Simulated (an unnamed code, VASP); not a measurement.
**TiH4: VASP beside the unnamed code**

INCAR

```
SYSTEM = TiH4
PREC = Accurate
ENCUT = 520
EDIFF = 1E-7
ISMEAR = 0
SIGMA = 0.1
LREAL = .False.
LASPH = .True.
NELM = 150
ALGO = Normal
ISIF = 2
LWAVE = .False.
LCHARG = .False.
ISPIN = 2
MAGMOM = 1 0 0 0 0
LORBIT = 11
LMAXMIX = 4
GGA = PE
NBANDS = 20
```

Contents of KPOINTS:

```
regular mesh
0
Gamma
  6 6 4
  0 0 0
```

POSCAR

```
TiH4
1.0
    2.9239477046      0.0000000000      0.0000000000
   -1.4619738523      2.5322129915      0.0000000000
    0.0000000000      0.0000000000      4.0831121144
Ti H
1 4
Direct
    0.0000000000      0.0000000000      0.0000000000
    0.3333333333      0.6666666667      0.2495649040
    0.3333333333      0.6666666667      0.7504350960
    0.6666666667      0.3333333333      0.2495649040
    0.6666666667      0.3333333333      0.7504350960
```

Input for the unnamed code:

```yaml
crystal:
  lattice:
    - [2.9239477046, 0.0, 0.0]
    - [-1.4619738523, 2.5322129915, 0.0]
    - [0.0, 0.0, 4.0831121144]
  atoms:
    - { symbol: Ti, position: [0.0, 0.0, 0.0], spin: 1.0 }
    - { symbol: H, position: [0.3333333333, 0.6666666667, 0.249564904] }
    - { symbol: H, position: [0.3333333333, 0.6666666667, 0.750435096] }
    - { symbol: H, position: [0.6666666667, 0.3333333333, 0.249564904] }
    - { symbol: H, position: [0.6666666667, 0.3333333333, 0.750435096] }
basis:
  ecutwfc: 420
kpoints:
  mp_grid: { grid: [6, 6, 4] }
hamiltonian:
  xc: pbe
scf:
  occupations: { method: gaussian, width: 0.1 }
  lower_state_search: "off"
output:
  forces: true
  stress: true
  eigenvalues: true
  populations: true
magnetization:
  spin_polarized: true
```

Change from the starting cell: ordered vacancies on the cation sites of aluminium diboride (P6/mmm, No. 191).

Alike in both runs: task single point; functional PBE; k mesh 6 × 6 × 4; occupations gaussian, width 0.1 eV; collinear spin.

|  | VASP | unnamed code |
| --- | --- | --- |
| version | VASP 6.6.1 | unnamed code |
| potentials or method | VASP PAW PBE potentials, release 64 (Ti_sv, H) | scalar-relativistic, plane waves, PAW |
| plane-wave cutoff (eV) | 520 | 420 |
| valence electrons in the cell | 16 | 16 |

|  | VASP | unnamed code | unnamed code less VASP |
| --- | --- | --- | --- |
| gap on the k mesh at the Fermi level (eV) | none | none | - |
| pressure (GPa) | -0.1 | 0.1 | +0.24 |
| traceless stress, the component that is largest in VASP (GPa) | -0.41 | -0.87 | -0.462 |
| rms of the force components (eV/Å) | 0.008 | 0.005 | -0.0031 |
| net moment per atom (μB) | 0.00 | 0.05 | +0.051 |
| size of the moment on the site where the two differ most (μB) | 0.00 | 0.14 | +0.144 |

Site moments also hang on the region over which each program counts them. Atom by atom the forces differ by 0.003 eV/Å (rms over components). A gap of «none» marks a metal or a gap that the smearing closes.

The k mesh is coarse, so the values compare programs but aren't converged.

Run times:

- unnamed code: 2.6 s of wall time on 1 thread of an Arm Neoverse V1, started by `dft run input.yaml --threads 1 --pin off --max-ram 2048MiB --backend cpu --events-out ev --progress --plain --runs-dir out`.

Each run was timed once on a host shared with other jobs, which can slow it. A run may also have computed things that aren't shown. The unnamed code was a development build. These times show the scale of the cost.
